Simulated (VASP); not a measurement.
# In2SbAs (P-4m2) in VASP: a series of runs

In2SbAs is run at these levels: PBE; tasks: single point.

Everything below comes from runs of VASP 6.6.1. Logs are shortened: lines on timing, memory, paths and dates and some standing lists are left out, and cuts for length are marked.

**1. The cell of the first run**

Symmetry: P-4m2, No. 115, tetragonal system. The conventional cell has a = 4.447 Å, b = 4.447 Å, c = 6.274 Å, α = 90.00°, β = 90.00°, γ = 90.00°. Within 3.5 Å of As (site symmetry -4m2) lie 4 In at 2.66 Å. In (site symmetry 2mm) has 2 As at 2.66 Å and 2 Sb at 2.78 Å within 3.5 Å. Within 3.7 Å of Sb (site symmetry -4m2) lie 4 In at 2.78 Å.

**2. Single point, PBE (31.02 Å³/atom)**

INCAR

```
SYSTEM = In2SbAs
PREC = Accurate
ENCUT = 520
EDIFF = 1E-6
ISMEAR = -1
SIGMA = 0.02
LREAL = .FALSE.
LASPH = .TRUE.
NELM = 60
ALGO = Normal
ISIF = 2
LWAVE = .FALSE.
LCHARG = .FALSE.
GGA = PE
NBANDS = 26
```

KPOINTS

```
regular mesh
0
G
  6 6 4
  0 0 0
```

POSCAR

```
In2SbAs
1.0
    4.4468322634      0.0000000000      0.0000000000
    0.0000000000      4.4468322634      0.0000000000
    0.0000000000      0.0000000000      6.2743977569
As In Sb
1 2 1
Direct
    0.0000000000      0.0000000000      0.0000000000
    0.0000000000      0.5000000000      0.7665304163
    0.5000000000      0.0000000000      0.2334695837
    0.5000000000      0.5000000000      0.5000000000
```

Potentials or basis: VASP PAW PBE potentials, release 64 (As, In_d, Sb).

The run is started by

```console
> cat potpaw_PBE.64/As/POTCAR potpaw_PBE.64/In_d/POTCAR potpaw_PBE.64/Sb/POTCAR > POTCAR
> mpirun -np 1 vasp_std > vasp.out
```

OUTCAR:

```text
SYSTEM = In2SbAs
   PREC = Accurate
   ENCUT = 520
   EDIFF = 1E-6
   ISMEAR = -1
   LREAL = .FALSE.
   LASPH = .TRUE.
   NELM = 60
   ISIF = 2
   GGA = PE

 ion  position               nearest neighbor table
   1  0.000  0.000  0.000-   2 2.66   3 2.66   2 2.66   3 2.66
   2  0.000  0.500  0.767-   1 2.66   1 2.66   4 2.78   4 2.78
   3  0.500  0.000  0.233-   1 2.66   1 2.66   4 2.78   4 2.78
   4  0.500  0.500  0.500-   2 2.78   3 2.78   3 2.78   2 2.78

  LATTYP: Found a simple tetragonal cell.
 ALAT       =     4.4468322634
 C/A-ratio  =     1.4109814325

  Lattice vectors:

 A1 = (   4.4468322634,   0.0000000000,   0.0000000000)
 A2 = (   0.0000000000,   4.4468322634,   0.0000000000)
 A3 = (   0.0000000000,   0.0000000000,   6.2743977569)

Analysis of symmetry for initial positions (statically):
=====================================================================
 Subroutine PRICEL returns:
 Original cell was already a primitive cell.

 Routine SETGRP: Setting up the symmetry group for a
 simple tetragonal supercell.

 Subroutine GETGRP returns: Found  8 space group operations
 (whereof  8 operations were pure point group operations)
 out of a pool of 16 trial point group operations.

The static configuration has the point symmetry D_2d.

Analysis of symmetry for dynamics (positions and initial velocities):
=====================================================================
 Subroutine PRICEL returns:
 Original cell was already a primitive cell.

 Routine SETGRP: Setting up the symmetry group for a
 simple tetragonal supercell.

 Subroutine GETGRP returns: Found  8 space group operations
 (whereof  8 operations were pure point group operations)
 out of a pool of 16 trial point group operations.

The dynamic configuration has the point symmetry D_2d.

 Subroutine INISYM returns: Found  8 space group operations
 (whereof  8 operations are pure point group operations),
 and found     1 'primitive' translations

----------------------------------------------------------------------------------------

                                     Primitive cell

  volume of cell :     124.0719

  direct lattice vectors                    reciprocal lattice vectors
     4.446832263  0.000000000  0.000000000     0.224879182  0.000000000  0.000000000
     0.000000000  4.446832263  0.000000000     0.000000000  0.224879182  0.000000000
     0.000000000  0.000000000  6.274397757     0.000000000  0.000000000  0.159377846

  length of vectors
     4.446832263  4.446832263  6.274397757     0.224879182  0.224879182  0.159377846

  position of ions in fractional coordinates (direct lattice)
     0.000000000  0.000000000  0.000000000
     0.000000000  0.500000000  0.766530416
     0.500000000  0.000000000  0.233469584
     0.500000000  0.500000000  0.500000000

  ion indices of the primitive-cell ions
   primitive index   ion index
                 1           1
                 2           2
                 3           3
                 4           4

----------------------------------------------------------------------------------------

 KPOINTS: regular mesh

Automatic generation of k-mesh.
 Grid dimensions read from file:
 generate k-points for:    6    6    4

 Generating k-lattice:

  Cartesian coordinates                     Fractional coordinates (reciprocal lattice)
     0.037479864  0.000000000  0.000000000     0.166666667  0.000000000  0.000000000
     0.000000000  0.037479864  0.000000000     0.000000000  0.166666667  0.000000000
     0.000000000  0.000000000  0.039844462     0.000000000  0.000000000  0.250000000

  Length of vectors
     0.037479864  0.037479864  0.039844462

  Shift w.r.t. Gamma in fractional coordinates (k-lattice)
     0.000000000  0.000000000  0.000000000

 Subroutine IBZKPT returns following result:
 ===========================================

 Found     30 irreducible k-points:

 Following reciprocal coordinates:
            Coordinates               Weight
  0.000000  0.000000  0.000000      1.000000
  0.166667  0.000000  0.000000      4.000000
  0.333333  0.000000  0.000000      4.000000
  0.500000  0.000000  0.000000      2.000000
  0.166667  0.166667  0.000000      4.000000
  0.333333  0.166667  0.000000      8.000000
[... 16 lines left out ...]
  0.333333  0.000000  0.500000      4.000000
  0.500000  0.000000  0.500000      2.000000
 [... further k-points ...]
   k-points           NKPTS =     30   k-points in BZ     NKDIM =     30   number of bands    NBANDS=     26
   number of dos      NEDOS =    301   number of ions     NIONS =      4
   total plane-waves  NPLWV =  62208
   dimension x,y,z NGX =    36 NGY =   36 NGZ =   48
   dimension x,y,z NGXF=    72 NGYF=   72 NGZF=   96
   ions per type =               1   2   1
   NGX,Y,Z   is equivalent  to a cutoff of  13.46, 13.46, 12.72 a.u.
   NGXF,Y,Z  is equivalent  to a cutoff of  26.92, 26.92, 25.44 a.u.
 SYSTEM =  In2SbAs
   PREC   = accura    normal or accurate (medium, high low for compatibility)
   ISTART =      0    job   : 0-new  1-cont  2-samecut
   ICHARG =      2    charge: 1-file 2-atom 10-const
   ISPIN  =      1    spin polarized calculation?
   LNONCOLLINEAR =      F non collinear calculations
   LSORBIT =      F    spin-orbit coupling
   LASPH  =      T    aspherical Exc in radial PAW
   ENCUT  =  520.0 eV  38.22 Ry    6.18 a.u.   8.27  8.27 11.67*2*pi/ulx,y,z
   NELM   =     60;   NELMIN=  2; NELMDL= -5     # of ELM steps
   EDIFF  = 0.1E-05   stopping-criterion for ELM
   LREAL  =      F    real-space projection
   EDIFFG = 0.1E-04   stopping-criterion for IOM
   NSW    =      0    number of steps for IOM
   IBRION =     -1    ionic relax: 0-MD 1-quasi-New 2-CG
   NFREE  =      0    steps in history (QN), initial steepest desc. (CG)
   ISIF   =      2    stress and relaxation
   ISYM   =      2    0-nonsym 1-usesym 2-fastsym
   POTIM  = 0.5000    time-step for ionic-motion
   TEBEG  =    0.0;   TEEND  =   0.0 temperature during run
   PSTRESS=    0.0 pullay stress
   NELECT =      36.0000    total number of electrons
   NUPDOWN=      -1.0000    fix difference up-down
   EMIN   =  10.00;   EMAX   =-10.00  energy-range for DOS
   EFERMI =   0.00;   METHOD = LEGACY
   ISMEAR =    -1;   SIGMA  =   0.02  broadening in eV -4-tet -1-fermi 0-gaus
   EFERMI_NEDOS =   21; number of points for ismear=-14 and -15
   IALGO  =     38    algorithm
   IMIX   =      4    mixing-type and parameters
     AMIX     =   0.40;   BMIX     =  1.00
     AMIX_MAG =   1.60;   BMIX_MAG =  1.00
  volume/ion in A,a.u.               =      31.02       209.32
  Fermi-wavevector in a.u.,A,eV,Ry     =   1.083805  2.048094 15.981856  1.174633
  Thomas-Fermi vector in A             =   2.219880
   LORBIT       =      0    0 simple, 1 ext, 2 COOP (PROOUT), +10 PAW based schemes
   GGA     = PE    functional components
   LHFCALC =     F    Hartree Fock is set to
   AEXX    =    0.0000 exact exchange contribution
   IVDW    =     0    specifies the selected vdW correction
   LEPSILON=     F    determine dielectric tensor
   LRPA    =     F    only Hartree local field effects (RPA)
 non-spin polarized calculation
  energy-cutoff  :      520.00
  volume of cell :      124.07
 maximum number of plane-waves:      3376
 NGX is ok and might be reduce to    36
   NGX = 17   NGY = 17   NGZ = 23

 number of electron      36.0000003 magnetization

 Free energy of the ion-electron system (eV)
  ---------------------------------------------------
  ext. energy  EPLUGINS =         0.00000000
  ---------------------------------------------------
  free energy    TOTEN  =       -14.50414523 eV

  energy without entropy =      -14.50366616  energy(sigma->0) =      -14.50390570

 E-fermi :   4.8217     XC(G=0):  -8.8473

 val. band max:        4.8188473160   @ k =   0.0000   0.0000   0.0000
 cond. band min:       5.0870245311   @ k =   0.5000   0.0000   0.5000
 fundamental gap:      0.2681772151
 Fermi energy:         4.8216960008

 k-point     1 :       0.0000    0.0000    0.0000
  band No.  band energies     occupation
      1      -9.8561      2.00000
      2      -9.7364      2.00000
      3      -9.7364      2.00000
      4      -9.7302      2.00000
      5      -9.6750      2.00000
      6      -9.6750      2.00000
[... 18 lines left out ...]
     25      11.1875      0.00000
     26      13.2539      0.00000

 k-point     2 :       0.1667    0.0000    0.0000
  band No.  band energies     occupation
      1      -9.8496      2.00000
      2      -9.7491      2.00000
      3      -9.7324      2.00000
      4      -9.7242      2.00000
      5      -9.6826      2.00000
      6      -9.6791      2.00000
[... 18 lines left out ...]
     25      11.9373      0.00000
     26      12.2308      0.00000

 k-point     3 :       0.3333    0.0000    0.0000
  band No.  band energies     occupation
      1      -9.8379      2.00000
      2      -9.7746      2.00000
      3      -9.7219      2.00000
      4      -9.7152      2.00000
      5      -9.6920      2.00000
      6      -9.6898      2.00000
[... 18 lines left out ...]
     25      10.9140      0.00000
     26      11.1301      0.00000

 k-point     4 :       0.5000    0.0000    0.0000
  band No.  band energies     occupation
      1      -9.8326      2.00000
      2      -9.7879      2.00000
      3      -9.7131      2.00000
      4      -9.7119      2.00000
      5      -9.6999      2.00000
      6      -9.6938      2.00000
[... 18 lines left out ...]
     25       9.9942      0.00000
     26      10.1800      0.00000
[... 496 lines left out ...]
      1      -9.8233      2.00000
      2      -9.7720      2.00000
      3      -9.7185      2.00000
      4      -9.7172      2.00000
      5      -9.6994      2.00000
      6      -9.6978      2.00000
[... 18 lines left out ...]
     25       9.9398      0.00000
     26      10.3130      0.00000

 k-point    23 :       0.3333    0.0000    0.5000
  band No.  band energies     occupation
      1      -9.8278      2.00000
      2      -9.7824      2.00000
      3      -9.7180      2.00000
      4      -9.7179      2.00000
      5      -9.7025      2.00000
      6      -9.7005      2.00000
[... 18 lines left out ...]
     25      10.5118      0.00000
     26      11.3742      0.00000

 k-point    24 :       0.5000    0.0000    0.5000
  band No.  band energies     occupation
      1      -9.8325      2.00000
      2      -9.7894      2.00000
      3      -9.7184      2.00000
      4      -9.7166      2.00000
      5      -9.7048      2.00000
      6      -9.6988      2.00000
[... 18 lines left out ...]
     25      10.9252      0.00000
     26      11.4980      0.00000

 [... further k-points ...]

------------------------ aborting loop because EDIFF is reached ----------------------------------------

  FORCE on cell =-STRESS in cart. coord.  units (eV):
  Direction    XX          YY          ZZ          XY          YZ          ZX
  --------------------------------------------------------------------------------------
  -------------------------------------------------------------------------------------
  Total        2.3296869      2.3296869      2.3345722      0.0000000      0.0000000      0.0000000
  in kB       30.0839314     30.0839314     30.1470173      0.0000000      0.0000000      0.0000000
  external PRESSURE =      30.1049601 kB  Pullay stress =       0.0000000 kB

 VOLUME and BASIS-vectors are now :
 -----------------------------------------------------------------------------
  energy-cutoff  :      520.00
  volume of cell :      124.07
      direct lattice vectors                 reciprocal lattice vectors
     4.446832263  0.000000000  0.000000000     0.224879182  0.000000000  0.000000000
     0.000000000  4.446832263  0.000000000     0.000000000  0.224879182  0.000000000
     0.000000000  0.000000000  6.274397757     0.000000000  0.000000000  0.159377846

 POSITION                                       TOTAL-FORCE (eV/Angst)
 -----------------------------------------------------------------------------------
      0.00000      0.00000      0.00000         0.000000      0.000000      0.000000
      0.00000      2.22342      4.80952         0.000000      0.000000      0.032494
      2.22342      0.00000      1.46488        -0.000000      0.000000     -0.032494
      2.22342      2.22342      3.13720         0.000000     -0.000000      0.000000
 -----------------------------------------------------------------------------------
    total drift:                                0.000000     -0.000000     -0.000000

  FREE ENERGIE OF THE ION-ELECTRON SYSTEM (eV)
  ---------------------------------------------------
  free  energy   TOTEN  =       -14.5041452336 eV

  energy  without entropy=      -14.5036661606  energy(sigma->0) =      -14.50390570
```

Run time: 1.9 min. Hardware: 1 thread of Intel Xeon 8259CL, shared host; peak memory 0.3 GiB.

What came out:

| Property | Result |
| --- | --- |
| Free energy | -14.5041 eV |
| Pressure | 3.0 GPa |
| Largest force | 0.032 eV/Å |
| Band gap on the k mesh | zero (filled and empty bands touch) |

Forces on the atoms (eV/Å):
```
As   0.000  0.000  0.000
In   0.000  0.000  0.032
In   0.000  0.000 -0.032
Sb   0.000  0.000  0.000
```

Levels at points of the mesh, in eV from the Fermi level:
| k point | band 15 | band 16 | band 17 | band 18 | band 19 | band 20 | band 21 | band 22 |
| --- | --- | --- | --- | --- | --- | --- | --- | --- |
| (0.00, 0.00, 0.00) | -2.38 | -0.45 | -0.06 | 0.00 | 0.00 | 1.55 | 1.56 | 3.36 |
| (0.50, 0.00, 0.00) | -2.85 | -2.75 | -1.48 | -0.73 | 1.80 | 2.61 | 4.29 | 4.38 |
| (0.50, 0.50, 0.00) | -2.44 | -2.31 | -2.31 | -2.17 | 1.27 | 1.51 | 1.61 | 1.61 |
| (0.00, 0.00, 0.50) | -1.83 | -1.83 | -1.11 | -1.11 | 1.63 | 1.80 | 2.44 | 2.93 |
| (0.50, 0.00, 0.50) | -1.44 | -1.05 | -1.02 | -0.65 | 0.27 | 1.04 | 4.02 | 4.05 |
| (0.50, 0.50, 0.50) | -2.92 | -2.92 | -2.83 | -2.81 | 3.68 | 3.68 | 3.91 | 4.25 |

Caveat: the cell stands under pressure; semilocal functionals underestimate gaps, so a narrow gap can read as zero; spin-orbit coupling is left out, which moves the levels of the heavy elements.

(Continued in part 2 of 3.)
